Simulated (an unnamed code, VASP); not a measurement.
## GaN: VASP beside the unnamed code

The input INCAR:

```
SYSTEM = GaN
  ALGO = Normal
  EDIFF = 1E-6
  ENCUT = 600
  GGA = PE
  GGA_COMPAT = .False.
  ISIF = 2
  ISMEAR = 0
  LASPH = .True.
  LCHARG = .False.
  LREAL = .False.
  LWAVE = .False.
  NBANDS = 46
  NELM = 120
  PREC = Accurate
  SIGMA = 0.05
```

File KPOINTS:

```
k-points
0
Gamma
  12 12 4
  0 0 0
```

Contents of POSCAR:

```
GaN
1.0
    3.1667383386      0.0000000000      0.0000000000
   -1.5833691693      2.7424758484      0.0000000000
    0.0000000000      0.0000000000     10.5056694184
Ga N
4 4
Direct
    0.0000000000      0.0000000000      0.2834932207
    0.3333333333      0.6666666667      0.5311971386
    0.6666666667      0.3333333333      0.0311971386
    0.0000000000      0.0000000000      0.7834932207
    0.3333333333      0.6666666667      0.8514527462
    0.0000000000      0.0000000000      0.5938568945
    0.6666666667      0.3333333333      0.3514527462
    0.0000000000      0.0000000000      0.0938568945
```

Input for the unnamed code:

```yaml
crystal:
  lattice:
    - [3.1667383386, 0.0, 0.0]
    - [-1.5833691693, 2.7424758484, 0.0]
    - [0.0, 0.0, 10.5056694184]
  atoms:
    - { symbol: Ga, position: [0.0, 0.0, 0.2834932207] }
    - { symbol: Ga, position: [0.3333333333, 0.6666666667, 0.5311971386] }
    - { symbol: Ga, position: [0.6666666667, 0.3333333333, 0.0311971386] }
    - { symbol: Ga, position: [0.0, 0.0, 0.7834932207] }
    - { symbol: "N", position: [0.3333333333, 0.6666666667, 0.8514527462] }
    - { symbol: "N", position: [0.0, 0.0, 0.5938568945] }
    - { symbol: "N", position: [0.6666666667, 0.3333333333, 0.3514527462] }
    - { symbol: "N", position: [0.0, 0.0, 0.0938568945] }
basis:
  ecutwfc: 420
kpoints:
  mp_grid: { grid: [12, 12, 4] }
hamiltonian:
  xc: pbe
scf:
  occupations: { method: gaussian, width: 0.05 }
output:
  forces: true
  stress: true
  eigenvalues: true
```

Alike in both runs: task single point; functional PBE; k mesh 12 × 12 × 4; occupations gaussian, width 0.05 eV; no spin polarisation.

|  | VASP | unnamed code |
| --- | --- | --- |
| version | VASP 6.6.1 | unnamed code |
| potentials or method | VASP PAW PBE potentials, release 64 (Ga_d, N) | scalar-relativistic, plane waves, PAW |
| plane-wave cutoff (eV) | 600 | 420 |
| valence electrons in the cell | 72 | 72 |

|  | VASP | unnamed code | unnamed code less VASP |
| --- | --- | --- | --- |
| gap on the k mesh at the Fermi level (eV) | 1.03 | 1.03 | 0.000 |
| least direct gap on the mesh (eV) | 1.03 | 1.03 | 0.000 |
| pressure (GPa) | -0.2 | 0.0 | +0.19 |
| traceless stress, the component that is largest in VASP (GPa) | -0.09 | 0.00 | +0.095 |
| rms of the force components (eV/Å) | 0.004 | 0.000 | -0.0036 |

Atom by atom the forces differ by 0.004 eV/Å (rms over components).

Time and hardware:

|  | VASP | unnamed code |
| --- | --- | --- |
| wall time | not given | 12 s |
| run on | 1 core | 2 threads |
| processor | virtual AMD Turin | Arm Neoverse V1 |
| launch command | `mpirun -np 1 vasp_std > vasp.out` | `dft run input.yaml --threads 2 --pin off --max-ram 5120MiB --backend cpu --events-out ev --progress --plain --runs-dir out` |

Each run was timed once on a host shared with other jobs, which can slow it. A time includes anything else that the run computed. The unnamed code was a development build.
